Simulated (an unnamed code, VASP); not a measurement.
**WS2: VASP beside the unnamed code**

```
CELL_PARAMETERS angstrom
1.56514 0.90364 5.82691
-1.56514 0.90364 5.82691
0.00000 -1.80727 5.82691
ATOMIC_POSITIONS crystal
W 0.00063 0.00063 0.00063
S 0.42330 0.42330 0.42330
S 0.24477 0.24477 0.24477
```

Alike in both runs: task single point; functional r2SCAN; k mesh 12 × 12 × 12; occupations gaussian, width 0.02 eV; no spin polarisation.

|  | VASP | unnamed code |
| --- | --- | --- |
| version | VASP 6.6.1 | unnamed code |
| potentials or method | VASP PAW PBE potentials, release 64 (W_sv, S) | scalar-relativistic, plane waves, PAW |
| plane-wave cutoff (eV) | 520 | 500 |
| valence electrons in the cell | 26 | 26 |

|  | VASP | unnamed code | unnamed code less VASP |
| --- | --- | --- | --- |
| gap on the k mesh at the Fermi level (eV) | 0.86 | 0.84 | -0.020 |
| least direct gap on the mesh (eV) | 2.11 | 2.11 | -0.004 |
| pressure (GPa) | 8.2 | 8.0 | -0.23 |
| traceless stress, the component that is largest in VASP (GPa) | -0.06 | 0.00 | +0.060 |
| rms of the force components (eV/Å) | 0.011 | 0.000 | -0.0102 |

VASP's potentials were made for PBE, not for r2SCAN. Atom by atom the forces differ by 0.011 eV/Å (rms over components). The functional is the same, so the differences come from potentials, cutoffs and numerics.

Neither program's run includes spin-orbit coupling.

How long it took:

|  | VASP | unnamed code |
| --- | --- | --- |
| wall time | not given | 13 s |
| run on | 1 core | 1 thread |
| processor | Intel Xeon 8259CL | AMD EPYC 9R45 (Zen 5) |
| launch command | `mpirun -np 1 vasp_std > vasp.out` | `dft run input.yaml --threads 1 --pin off --max-ram 2560MiB --backend cpu --events-out ev --progress --plain --runs-dir out` |

Each run was timed once on a shared host, so it is rough. A run may also have computed things that aren't shown. The unnamed code was a development build.
